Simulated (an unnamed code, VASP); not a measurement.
## Two plane-wave programs on C

INCAR

```
SYSTEM = C
  ALGO = Normal
  EDIFF = 1E-7
  EDIFFG = -0.01
  ENCUT = 600
  GGA = PE
  IBRION = 2
  ISIF = 3
  ISMEAR = -1
  LASPH = .True.
  LCHARG = .False.
  LREAL = .False.
  LWAVE = .False.
  NELM = 80
  NSW = 80
  PREC = Accurate
  SIGMA = 0.1
```

The input KPOINTS:

```
k-points
0
Gamma
  16 16 16
  0 0 0
```

File POSCAR:

```
C
1.0
    1.9260827495      0.0000000000      0.0000000000
    0.0000000000      1.9260827495      0.0000000000
    0.0000000000      0.0000000000      1.9260827495
C
1
Direct
    0.0000000000      0.0000000000      0.0000000000
```

Input for the unnamed code:

```yaml
crystal:
  lattice:
    - [1.9260827495, 0.0, 0.0]
    - [0.0, 1.9260827495, 0.0]
    - [0.0, 0.0, 1.9260827495]
  atoms:
    - { symbol: C, position: [0.0, 0.0, 0.0] }
hamiltonian:
  xc: pbe
  pseudopotentials:
    kind: paw
    paw:
      C: "pseudopotentials/C.paw"
basis:
  ecutwfc: 420
  fft_grid_basis: typed
kpoints:
  mp_grid: { grid: [16, 16, 16], shift: [0, 0, 0] }
magnetization:
  spin_polarized: false
scf:
  occupations: { method: fermi_dirac, width: 0.1 }
relax:
  max_steps: 60
  f_tol: 0.01
  cell: {}
```

Alike in both runs: task relaxation of cell and atoms; functional PBE; k mesh 16 × 16 × 16; occupations fermi-dirac, width 0.1 eV; no spin polarisation.

|  | VASP | unnamed code |
| --- | --- | --- |
| version | VASP 6.6.1 | unnamed code |
| potentials or method | VASP PAW PBE potentials, release 64 (C), cutoff 600 eV | plane waves (420 eV) with PAW, scalar-relativistic |
| valence electrons in the cell | 4 | 4 |

The unnamed code gave:

| Item | Value |
| --- | --- |
| relaxed volume (Å³/atom) | 5.53 |
| relaxed cell length with the largest relative difference (Å) | 1.768 |

Question: Which values does VASP return?

Answer: Relaxed volume (Å³/atom): 5.52; relaxed cell length with the largest relative difference (Å): 1.767.

Noted on VASP's run: the volume moved by over 15 %.
